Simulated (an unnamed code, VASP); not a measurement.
**TiO: VASP beside the unnamed code**

```
CELL_PARAMETERS angstrom
2.85161 0.00000 0.00000
-1.42580 2.46956 0.00000
0.00000 0.00000 5.56750
ATOMIC_POSITIONS crystal
Ti 0.66667 0.33333 0.75000
Ti 0.33333 0.66667 0.25000
O 0.00000 0.00000 0.50000
O 0.00000 0.00000 0.00000
```

Alike in both runs: functional PBEsol; k mesh 11 × 11 × 5; occupations fermi-dirac, width 0.05 eV; no spin polarisation.

```csv
,VASP,unnamed code
version,VASP 6.6.1,unnamed code
potentials or method,"VASP PAW PBE potentials, release 64 (Ti_sv, O)",unnamed-code PAW
plane-wave cutoff (eV),520,420
valence electrons in the cell,36,36
task,single point,band structure
```

|  | VASP | unnamed code | unnamed code less VASP |
| --- | --- | --- | --- |
| gap on the k mesh at the Fermi level (eV) | none | none | - |
| pressure (GPa) | -9.4 | -10.0 | -0.66 |
| traceless stress, the component that is largest in VASP (GPa) | -1.89 | -1.97 | -0.076 |

VASP's potentials were made for PBE, not for PBEsol. A gap of «none» marks a metal or a gap that the smearing closes.

Cost of the runs:

- unnamed code: 11 s of wall time on 1 thread of an Intel Xeon at 2.3 GHz, started by `dft run input.yaml --threads 1 --pin off --max-ram 3584MiB --backend cpu --events-out ev --progress --plain --runs-dir out`.

Each run was timed once on a shared host, so it is rough. A time includes anything else that the run computed. The unnamed code was a development build.
